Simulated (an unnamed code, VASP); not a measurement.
**Two plane-wave programs on GaN**

INCAR

```
PREC = Accurate
ENCUT = 520
EDIFF = 1E-6
ISMEAR = 0
SIGMA = 0.04
LREAL = F
LASPH = T
NELM = 120
ALGO = Normal
ISIF = 2
LWAVE = F
LCHARG = T
LDIPOL = T
IDIPOL = 3
DIPOL = 0.5 0.5 0.330
LELF = T
LVHAR = T
LVACPOTAV = T
NBANDS = 16
GGA_COMPAT = F
NELMDL = -8
```

KPOINTS

```
Automatic mesh
0
Gamma
  12 12 1
```

File POSCAR:

```
GaN
1.0
    3.1865313950      0.0000000000      0.0000000000
   -1.5932656975      2.7596171381      0.0000000000
    0.0000000000      0.0000000000     22.5800000000
Ga N
1 1
Direct
    0.3333333333      0.6666666667      0.3298221800
    0.6666666667      0.3333333333      0.3296406207
```

Input for the unnamed code:

```yaml
crystal:
  lattice:
    - [3.186531395, 0.0, 0.0]
    - [-1.5932656975, 2.7596171381, 0.0]
    - [0.0, 0.0, 22.58]
  atoms:
    - { symbol: Ga, position: [0.3333333333, 0.6666666667, 0.32982218] }
    - { symbol: "N", position: [0.6666666667, 0.3333333333, 0.3296406207] }
basis:
  ecutwfc: 420
kpoints:
  mp_grid: { grid: [12, 12, 1] }
hamiltonian:
  xc: lda
  pseudopotentials: { kind: paw, paw: { folder: soft_1 } }
scf:
  occupations: { method: gaussian, width: 0.04 }
  n_extra_bands: 6
  max_iter: 160
output:
  forces: true
  eigenvalues: true
  write_density: true
  write_potential: true
  elf: true
  volumetric_format: npy
efield:
  axis: 3
  dipole_correction: true
```

Alike in both runs: task single point; functional LDA; k mesh 12 × 12 × 1; occupations gaussian, width 0.04 eV; no spin polarisation.

```csv
,VASP,unnamed code
version,VASP 6.6.1,unnamed code
potentials or method,"VASP PAW LDA potentials, release 64 (Ga_d, N)","scalar-relativistic, plane waves, PAW"
plane-wave cutoff (eV),520,420
valence electrons in the cell,18,18
```

```tsv
	VASP	unnamed code	unnamed code less VASP
gap on the k mesh at the Fermi level (eV)	2.29	2.28	-0.008
least direct gap on the mesh (eV)	2.58	2.58	-0.005
rms of the force components (eV/Å)	0.010	0.010	+0.0002
```

The unnamed code warns that its potentials were made for another functional, while VASP's fit it. LDA's correlation is that of Perdew and Zunger in VASP and of Perdew and Wang (1992) in the unnamed code. Atom by atom the forces differ by 0.000 eV/Å (rms over components). The unnamed code's warnings: xc potential rough in thin density.

Cost of the runs:

|  | unnamed code | VASP |
| --- | --- | --- |
| wall time | 2.3 s | not given |
| run on | 2 threads | 1 core |
| processor | Intel Xeon 6975P-C (Granite Rapids) | Intel Xeon 8259CL |
| launch command | `dft run input.yaml --threads 2 --pin off --max-ram 5120MiB --backend cpu --events-out ev --progress --plain --runs-dir out` | `mpirun -np 1 vasp_std > vasp.out` |

Each time is that of a single run on a host shared with other jobs, which can slow it. A run may also have computed things that aren't shown. The unnamed code was a development build.
